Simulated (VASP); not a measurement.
TiAl27, 28 atoms in the cell. The cell holds a slab with vacuum, 28 atoms: a = 8.591 Å, b = 8.591 Å, c = 15.050 Å, α = 90.00°, β = 90.00°, γ = 90.00°. 

- Program: VASP 6.6.1
- Task: single point
- Functional: PBEsol
- Potentials or basis: VASP PAW PBE potentials, release 64 (Al, Ti_sv)
- Cutoff: 400 eV
- k mesh: 1 × 1 × 1
- Occupations: fermi-dirac, width 0.1 eV
- Spin: no spin polarisation
- Dipole correction: no
- Further INCAR settings: ALGO = Normal; EDIFF = 1e-06; NBANDS = 66; NELMDL = -8

Potentials or basis: VASP PAW PBE potentials, release 64 (Al, Ti_sv).

Command:

```sh
$ cat potpaw_PBE.64/Al/POTCAR potpaw_PBE.64/Ti_sv/POTCAR > POTCAR
$ mpirun -np 1 vasp_gam > vasp.out
```

Hardware: 1 thread of Intel Xeon 8481C, on a shared host.

Question: How long does it take, and how much memory?

Answer: It took 3.4 min on 1 thread of Intel Xeon 8481C, on a shared host, peak memory 0.62 GiB. Counts: scf iterations 28, k points 1.
